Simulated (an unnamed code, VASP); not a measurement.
Two plane-wave programs on CsCl

The input POSCAR:

```
CsCl
1.0
    0.0000000000      3.9056403010      3.9056403010
    4.0606942210      0.0000000000      3.9056403010
    4.0606942210      3.9056403010      0.0000000000
Cs Cl
1 1
Direct
    0.0000000000      0.0000000000      0.0000000000
    0.2500000000      0.2500000000      0.2500000000
```

The input INCAR.step1:

```
ALGO     = Normal         # electronic algorithm
EDIFF    = 1E-5           # SCF threshold, eV
ENCUT    = 550            # plane-wave cutoff, eV
GGA      = PE             # functional
GGA_COMPAT= False        
ISMEAR   = 0              # smearing method
LASPH    = True           # aspherical terms in the spheres
LCHARG   = False          # write CHGCAR
LREAL    = False          # projectors in reciprocal space
LWAVE    = True           # write WAVECAR
NBANDS   = 15             # bands
NELM     = 120            # most SCF steps
PREC     = Accurate       # precision mode
SIGMA    = 0.01           # smearing width, eV
```

Contents of INCAR.step2:

```
ALGO     = Normal         # electronic algorithm
EDIFF    = 1E-6           # SCF threshold, eV
ENCUT    = 550            # plane-wave cutoff, eV
GGA_COMPAT= False        
ISIF     = 2              # what is computed and relaxed
ISMEAR   = 0              # smearing method
ISTART   = 1            
LASPH    = True           # aspherical terms in the spheres
LCHARG   = False          # write CHGCAR
LMIXTAU  = True         
LREAL    = False          # projectors in reciprocal space
LWAVE    = False          # write WAVECAR
METAGGA  = R2SCAN         # meta-GGA
NBANDS   = 15             # bands
NELM     = 120            # most SCF steps
PREC     = Accurate       # precision mode
SIGMA    = 0.01           # smearing width, eV
```

KPOINTS

```
k-points
0
Gamma
  6 6 6
```

Input for the unnamed code:

```yaml
crystal:
  lattice:
    - [0.0, 3.905640301, 3.905640301]
    - [4.060694221, 0.0, 3.905640301]
    - [4.060694221, 3.905640301, 0.0]
  atoms:
    - { symbol: Cs, position: [0.0, 0.0, 0.0] }
    - { symbol: Cl, position: [0.25, 0.25, 0.25] }
kpoints:
  mp_grid: { grid: [6, 6, 6] }
  band_path:
    path:
      - [0.0, 0.0, 0.0]
      - [-0.5, -0.5, 0.0]
      - [-0.375, -0.375, 0.25]
      - [-0.375, 0.0, 0.375]
      - [0.0, 0.0, 0.5]
      - [-0.5, -0.25, 0.25]
    npoints: 1
hamiltonian:
  xc: r2scan
scf:
  occupations: { method: fixed }
  n_extra_bands: 4
output:
  forces: true
  stress: true
  eigenvalues: true
```

Change from the starting cell: uniaxial_x strain +4.0%.

Alike in both runs: task single point; functional r2SCAN; k mesh 6 × 6 × 6; no spin polarisation.

|  | VASP | unnamed code |
| --- | --- | --- |
| version | VASP 6.6.1 | unnamed code |
| potentials or method | VASP PAW PBE potentials, release 64 (Cs_sv, Cl) | plane waves, PAW |
| plane-wave cutoff (eV) | 550 | 500 |
| occupations | gaussian, width 0.01 eV | fixed |
| valence electrons in the cell | 16 | 16 |

|  | VASP | unnamed code | unnamed code less VASP |
| --- | --- | --- | --- |
| gap on the k mesh at the Fermi level (eV) | 4.88 | 4.89 | +0.006 |
| pressure (GPa) | -0.4 | -0.4 | -0.01 |

VASP's potentials were made for PBE, not for r2SCAN.

Neither program's run includes spin-orbit coupling.

How long it took:

|  | unnamed code | VASP |
| --- | --- | --- |
| wall time | 6.9 s | not given |
| run on | 4 threads | 1 core |
| processor | not recorded | AMD EPYC 7R13 |
| launch command | `dft run input.yaml --threads 4 --pin off --max-ram 3686MiB --backend cpu --events-out ev --progress --plain --runs-dir out` | `mpirun -np 1 vasp_std > vasp.out` |

Each run was timed once on a shared host, so it is rough. A run may also have computed things that aren't shown. The unnamed code was a development build.
